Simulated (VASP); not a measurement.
# Na3HSe (Pm-3m) in VASP: further runs

The runs below take Na3HSe through single point, with r2SCAN, PBE.

Everything below comes from runs of VASP 6.6.1. Logs are shortened: lines on timing, memory, paths and dates and some standing lists are left out, and cuts for length are marked.

### 1 The cell of the first run

The structure is cubic, space group Pm-3m (No. 221). Conventional cell: a = 4.453 Å, b = 4.453 Å, c = 4.453 Å, α = 90.00°, β = 90.00°, γ = 90.00°. Na (site symmetry 4/mmm) has 2 H at 2.23 Å within 2.9 Å. H (site symmetry m-3m) has 6 Na at 2.23 Å within 2.9 Å. Within 4.1 Å of Se (site symmetry m-3m) lie 12 Na at 3.15 Å and 8 H at 3.86 Å.

### 2 Single point, r2SCAN (17.66 Å³/atom)

POSCAR reads:

```
Na3HSe
1.0
    4.4527337916      0.0000000000      0.0000000000
    0.0000000000      4.4527337916      0.0000000000
    0.0000000000      0.0000000000      4.4527337916
Na H Se
3 1 1
Direct
    0.0000000000      0.5000000000      0.5000000000
    0.5000000000      0.0000000000      0.5000000000
    0.5000000000      0.5000000000      0.0000000000
    0.5000000000      0.5000000000      0.5000000000
    0.0000000000      0.0000000000      0.0000000000
```

INCAR.step1 reads:

```
SYSTEM = Na3HSe
PREC = Accurate
ENCUT = 550
ISMEAR = 0
SIGMA = 0.01
LREAL = .False.
LASPH = .True.
NELM = 120
NBANDS = 22
GGA = PE
ALGO = Normal
EDIFF = 1E-5
LWAVE = .True.
LCHARG = .False.
GGA_COMPAT = .False.
```

INCAR.step2 reads:

```
SYSTEM = Na3HSe
PREC = Accurate
ENCUT = 550
EDIFF = 1E-6
ISMEAR = 0
SIGMA = 0.01
LREAL = .False.
LASPH = .True.
NELM = 120
ALGO = Normal
ISIF = 2
LWAVE = .False.
LCHARG = .False.
METAGGA = R2SCAN
LMIXTAU = .True.
NBANDS = 22
ISTART = 1
GGA_COMPAT = .False.
```

KPOINTS reads:

```
Automatic mesh
0
Gamma
  6 6 6
  0 0 0
```

Potentials or basis: VASP PAW PBE potentials, release 64 (Na_pv, H, Se).

Launch:

```sh
> cat potpaw_PBE.64/Na_pv/POTCAR potpaw_PBE.64/H/POTCAR potpaw_PBE.64/Se/POTCAR > POTCAR
> cp INCAR.step1 INCAR
> mpirun -np 1 vasp_std > vasp.out
> cp INCAR.step2 INCAR
> mpirun -np 1 vasp_std > vasp.out
```

OUTCAR:

```text
SYSTEM = Na3HSe
   PREC = Accurate
   ENCUT = 550
   EDIFF = 1E-6
   ISMEAR = 0
   LREAL = .False.
   LASPH = .True.
   NELM = 120
   ISIF = 2
   METAGGA = R2SCAN
   ISTART = 1

 ion  position               nearest neighbor table
   1  0.000  0.500  0.500-
   2  0.500  0.000  0.500-
   3  0.500  0.500  0.000-
   4  0.500  0.500  0.500-
   5  0.000  0.000  0.000-

  LATTYP: Found a simple cubic cell.
 ALAT       =     4.4527337916

  Lattice vectors:

 A1 = (   4.4527337916,   0.0000000000,   0.0000000000)
 A2 = (   0.0000000000,   4.4527337916,   0.0000000000)
 A3 = (   0.0000000000,   0.0000000000,   4.4527337916)

Analysis of symmetry for initial positions (statically):
=====================================================================
 Subroutine PRICEL returns:
 Original cell was already a primitive cell.

 Routine SETGRP: Setting up the symmetry group for a
 simple cubic supercell.

 Subroutine GETGRP returns: Found 48 space group operations
 (whereof 48 operations were pure point group operations)
 out of a pool of 48 trial point group operations.

The static configuration has the point symmetry O_h .

Analysis of symmetry for dynamics (positions and initial velocities):
=====================================================================
 Subroutine PRICEL returns:
 Original cell was already a primitive cell.

 Routine SETGRP: Setting up the symmetry group for a
 simple cubic supercell.

 Subroutine GETGRP returns: Found 48 space group operations
 (whereof 48 operations were pure point group operations)
 out of a pool of 48 trial point group operations.

The dynamic configuration has the point symmetry O_h .

 Subroutine INISYM returns: Found 48 space group operations
 (whereof 48 operations are pure point group operations),
 and found     1 'primitive' translations

----------------------------------------------------------------------------------------

                                     Primitive cell

  volume of cell :      88.2836

  direct lattice vectors                    reciprocal lattice vectors
     4.452733792  0.000000000  0.000000000     0.224581133  0.000000000  0.000000000
     0.000000000  4.452733792  0.000000000     0.000000000  0.224581133  0.000000000
     0.000000000  0.000000000  4.452733792     0.000000000  0.000000000  0.224581133

  length of vectors
     4.452733792  4.452733792  4.452733792     0.224581133  0.224581133  0.224581133

  position of ions in fractional coordinates (direct lattice)
     0.000000000  0.500000000  0.500000000
     0.500000000  0.000000000  0.500000000
     0.500000000  0.500000000  0.000000000
     0.500000000  0.500000000  0.500000000
     0.000000000  0.000000000  0.000000000

  ion indices of the primitive-cell ions
   primitive index   ion index
                 1           1
                 2           2
                 3           3
                 4           4
                 5           5

----------------------------------------------------------------------------------------

 KPOINTS: Automatic mesh

Automatic generation of k-mesh.
 Grid dimensions read from file:
 generate k-points for:    6    6    6

 Generating k-lattice:

  Cartesian coordinates                     Fractional coordinates (reciprocal lattice)
     0.037430189  0.000000000  0.000000000     0.166666667  0.000000000  0.000000000
     0.000000000  0.037430189  0.000000000     0.000000000  0.166666667  0.000000000
     0.000000000  0.000000000  0.037430189     0.000000000  0.000000000  0.166666667

  Length of vectors
     0.037430189  0.037430189  0.037430189

  Shift w.r.t. Gamma in fractional coordinates (k-lattice)
     0.000000000  0.000000000  0.000000000

 Subroutine IBZKPT returns following result:
 ===========================================

 Found     20 irreducible k-points:

 Following reciprocal coordinates:
            Coordinates               Weight
  0.000000  0.000000  0.000000      1.000000
  0.166667  0.000000  0.000000      6.000000
  0.333333  0.000000  0.000000      6.000000
  0.500000  0.000000  0.000000      3.000000
  0.166667  0.166667  0.000000     12.000000
  0.333333  0.166667  0.000000     24.000000
[... 12 lines left out ...]
  0.500000  0.500000  0.333333      6.000000
  0.500000  0.500000  0.500000      1.000000
   k-points           NKPTS =     20   k-points in BZ     NKDIM =     20   number of bands    NBANDS=     22
   number of dos      NEDOS =    301   number of ions     NIONS =      5
   total plane-waves  NPLWV =  46656
   dimension x,y,z NGX =    36 NGY =   36 NGZ =   36
   dimension x,y,z NGXF=    72 NGYF=   72 NGZF=   72
   ions per type =               3   1   1
   NGX,Y,Z   is equivalent  to a cutoff of  13.44, 13.44, 13.44 a.u.
   NGXF,Y,Z  is equivalent  to a cutoff of  26.88, 26.88, 26.88 a.u.
 SYSTEM =  Na3HSe
   PREC   = accura    normal or accurate (medium, high low for compatibility)
   ISTART =      1    job   : 0-new  1-cont  2-samecut
   ICHARG =      0    charge: 1-file 2-atom 10-const
   ISPIN  =      1    spin polarized calculation?
   LNONCOLLINEAR =      F non collinear calculations
   LSORBIT =      F    spin-orbit coupling
   LASPH  =      T    aspherical Exc in radial PAW
   ENCUT  =  550.0 eV  40.42 Ry    6.36 a.u.   8.51  8.51  8.51*2*pi/ulx,y,z
   NELM   =    120;   NELMIN=  2; NELMDL=  0     # of ELM steps
   EDIFF  = 0.1E-05   stopping-criterion for ELM
   LREAL  =      F    real-space projection
   EDIFFG = 0.1E-04   stopping-criterion for IOM
   NSW    =      0    number of steps for IOM
   IBRION =     -1    ionic relax: 0-MD 1-quasi-New 2-CG
   NFREE  =      0    steps in history (QN), initial steepest desc. (CG)
   ISIF   =      2    stress and relaxation
   ISYM   =      2    0-nonsym 1-usesym 2-fastsym
   POTIM  = 0.5000    time-step for ionic-motion
   TEBEG  =    0.0;   TEEND  =   0.0 temperature during run
   PSTRESS=    0.0 pullay stress
   NELECT =      28.0000    total number of electrons
   NUPDOWN=      -1.0000    fix difference up-down
   EMIN   =  10.00;   EMAX   =-10.00  energy-range for DOS
   EFERMI =   0.00;   METHOD = LEGACY
   ISMEAR =     0;   SIGMA  =   0.01  broadening in eV -4-tet -1-fermi 0-gaus
   EFERMI_NEDOS =   21; number of points for ismear=-14 and -15
   IALGO  =     38    algorithm
   IMIX   =      4    mixing-type and parameters
     AMIX     =   0.40;   BMIX     =  1.00
     AMIX_MAG =   1.60;   BMIX_MAG =  1.00
  volume/ion in A,a.u.               =      17.66       119.15
  Fermi-wavevector in a.u.,A,eV,Ry     =   1.116437  2.109759 16.958722  1.246431
  Thomas-Fermi vector in A             =   2.253051
   LORBIT       =      0    0 simple, 1 ext, 2 COOP (PROOUT), +10 PAW based schemes
   METAGGA = R2SCAN    functional components
   LHFCALC =     F    Hartree Fock is set to
   AEXX    =    0.0000 exact exchange contribution
   IVDW    =     0    specifies the selected vdW correction
   LEPSILON=     F    determine dielectric tensor
   LRPA    =     F    only Hartree local field effects (RPA)
 non-spin polarized calculation
 Gauss-broadening in eV      SIGMA  =   0.01
  energy-cutoff  :      550.00
  volume of cell :       88.28
 maximum number of plane-waves:      2608
 NGX is ok and might be reduce to    36

 number of electron      28.0000000 magnetization

 Free energy of the ion-electron system (eV)
  ---------------------------------------------------
  ext. energy  EPLUGINS =         0.00000000
  ---------------------------------------------------
  free energy    TOTEN  =       -32.72768658 eV

  energy without entropy =      -32.72768658  energy(sigma->0) =      -32.72768658

 E-fermi :   0.7326     XC(G=0):  -8.9853

 val. band max:        0.5912632887   @ k =   0.5000   0.5000   0.0000
 cond. band min:       4.3314974151   @ k =   0.5000   0.0000   0.0000
 fundamental gap:      3.7402341263
 Fermi energy:         0.7325747223

 k-point     1 :       0.0000    0.0000    0.0000
  band No.  band energies     occupation
      1     -23.1813      2.00000
      2     -23.1813      2.00000
      3     -23.1813      2.00000
      4     -23.1083      2.00000
      5     -23.1083      2.00000
      6     -23.1083      2.00000
[... 14 lines left out ...]
     21      10.6512      0.00000
     22      10.6512      0.00000

 k-point     2 :       0.1667    0.0000    0.0000
  band No.  band energies     occupation
      1     -23.1766      2.00000
      2     -23.1766      2.00000
      3     -23.1751      2.00000
      4     -23.1098      2.00000
      5     -23.1098      2.00000
      6     -23.1089      2.00000
[... 14 lines left out ...]
     21      10.8481      0.00000
     22      11.1333      0.00000

 k-point     3 :       0.3333    0.0000    0.0000
  band No.  band energies     occupation
      1     -23.1652      2.00000
      2     -23.1652      2.00000
      3     -23.1572      2.00000
      4     -23.1149      2.00000
      5     -23.1149      2.00000
      6     -23.1102      2.00000
[... 14 lines left out ...]
     21      11.4052      0.00000
     22      11.7566      0.00000

 k-point     4 :       0.5000    0.0000    0.0000
  band No.  band energies     occupation
      1     -23.1577      2.00000
      2     -23.1577      2.00000
      3     -23.1363      2.00000
      4     -23.1211      2.00000
      5     -23.1195      2.00000
      6     -23.1195      2.00000
[... 14 lines left out ...]
     21      11.9472      0.00000
     22      12.0965      0.00000

 k-point     5 :       0.1667    0.1667    0.0000
  band No.  band energies     occupation
      1     -23.1810      2.00000
      2     -23.1718      2.00000
      3     -23.1618      2.00000
      4     -23.1181      2.00000
      5     -23.1109      2.00000
      6     -23.1032      2.00000
[... 317 lines left out ...]
 k-point    18 :       0.5000    0.3333    0.3333
  band No.  band energies     occupation
      1     -23.2169      2.00000
      2     -23.1684      2.00000
      3     -23.1647      2.00000
      4     -23.1591      2.00000
      5     -23.0900      2.00000
      6     -23.0787      2.00000
[... 14 lines left out ...]
     21      11.9386      0.00000
     22      13.9873      0.00000

 k-point    19 :       0.5000    0.5000    0.3333
  band No.  band energies     occupation
      1     -23.2259      2.00000
      2     -23.1738      2.00000
      3     -23.1661      2.00000
      4     -23.1661      2.00000
      5     -23.0773      2.00000
      6     -23.0773      2.00000
[... 14 lines left out ...]
     21      12.0245      0.00000
     22      13.6770      0.00000

 k-point    20 :       0.5000    0.5000    0.5000
  band No.  band energies     occupation
      1     -23.2365      2.00000
      2     -23.1733      2.00000
      3     -23.1733      2.00000
      4     -23.1733      2.00000
      5     -23.0708      2.00000
      6     -23.0708      2.00000
[... 14 lines left out ...]
     21      13.1333      0.00000
     22      13.4119      0.00000

------------------------ aborting loop because EDIFF is reached ----------------------------------------

  FORCE on cell =-STRESS in cart. coord.  units (eV):
  Direction    XX          YY          ZZ          XY          YZ          ZX
  --------------------------------------------------------------------------------------
  -------------------------------------------------------------------------------------
  Total        0.3466286      0.3466286      0.3466286     -0.0000000     -0.0000000      0.0000000
  in kB        6.2906388      6.2906388      6.2906388     -0.0000000     -0.0000000      0.0000000
  external PRESSURE =       6.2906388 kB  Pullay stress =       0.0000000 kB

 VOLUME and BASIS-vectors are now :
 -----------------------------------------------------------------------------
  energy-cutoff  :      550.00
  volume of cell :       88.28
      direct lattice vectors                 reciprocal lattice vectors
     4.452733792  0.000000000  0.000000000     0.224581133  0.000000000  0.000000000
     0.000000000  4.452733792  0.000000000     0.000000000  0.224581133  0.000000000
     0.000000000  0.000000000  4.452733792     0.000000000  0.000000000  0.224581133

 POSITION                                       TOTAL-FORCE (eV/Angst)
 -----------------------------------------------------------------------------------
      0.00000      2.22637      2.22637         0.000000      0.000000      0.000000
      2.22637      0.00000      2.22637         0.000000      0.000000      0.000000
      2.22637      2.22637      0.00000         0.000000      0.000000      0.000000
      2.22637      2.22637      2.22637         0.000000      0.000000      0.000000
      0.00000      0.00000      0.00000         0.000000      0.000000      0.000000
 -----------------------------------------------------------------------------------
    total drift:                                0.000000      0.000000      0.000000

  FREE ENERGIE OF THE ION-ELECTRON SYSTEM (eV)
  ---------------------------------------------------
  free  energy   TOTEN  =       -32.7276865849 eV

  energy  without entropy=      -32.7276865849  energy(sigma->0) =      -32.72768658
```

Run time: 2.3 min. Hardware: 1 thread of Intel Xeon 8481C, shared host; peak memory 0.23 GiB.

What came out:

- Free energy: -32.7277 eV
- Pressure: 0.6 GPa
- Band gap on the k mesh: 3.74 eV (least direct gap 3.88 eV)

Caveat: the PAW data sets were made with another functional, which shifts forces and pressure a little. A k mesh can miss the band edges.

### 3 Single point, PBE

This run uses another cell than the first one, of 18.20 Å³/atom.

INCAR reads:

```
ALGO = Normal
EDIFF = 1E-6
ENCUT = 500
GGA = PE
GGA_COMPAT = False
ISIF = 2
ISMEAR = 0
LASPH = True
LCHARG = True
LELF = True
LREAL = False
LVHAR = True
LWAVE = False
NBANDS = 22
NELM = 120
PREC = Accurate
SIGMA = 0.01
```

KPOINTS reads:

```
k-points
0
Gamma
  6 6 6
```

Changes to POSCAR since step 2:

```diff
@@ -2,5 +2,5 @@
 1.0
-    4.4527337916      0.0000000000      0.0000000000
-    0.0000000000      4.4527337916      0.0000000000
-    0.0000000000      0.0000000000      4.4527337916
+    4.4981729890      0.0000000000      0.0000000000
+    0.0000000000      4.4981729890      0.0000000000
+    0.0000000000      0.0000000000      4.4981729890
 Na H Se
```

Potentials or basis: VASP PAW PBE potentials, release 64 (Na_pv, H, Se).

Launch:

```sh
> cat potpaw_PBE.64/Na_pv/POTCAR potpaw_PBE.64/H/POTCAR potpaw_PBE.64/Se/POTCAR > POTCAR
> mpirun -np 1 vasp_std > vasp.out
```

Run time: 54 s. Hardware: 1 thread of Intel Xeon 8481C, shared host; peak memory 0.22 GiB.

It converged, with:

* Free energy: -14.2645 eV
* Pressure: 0.9 GPa
* Band gap on the k mesh: 2.90 eV (least direct gap 3.05 eV)

Levels at points of the mesh, in eV from the valence-band top:
```csv
k point,band 12,band 13,band 14,band 15,band 16,band 17
"(0.00, 0.00, 0.00)",-0.32,-0.32,-0.32,4.47,5.12,5.12
"(0.50, 0.00, 0.00)",-0.51,-0.14,-0.14,2.90,5.83,5.90
"(0.50, 0.50, 0.00)",-1.67,-1.67,0.00,5.10,6.12,6.26
"(0.50, 0.50, 0.50)",-1.23,-1.23,-1.23,3.60,3.60,3.60
```

A k mesh can miss the band edges.
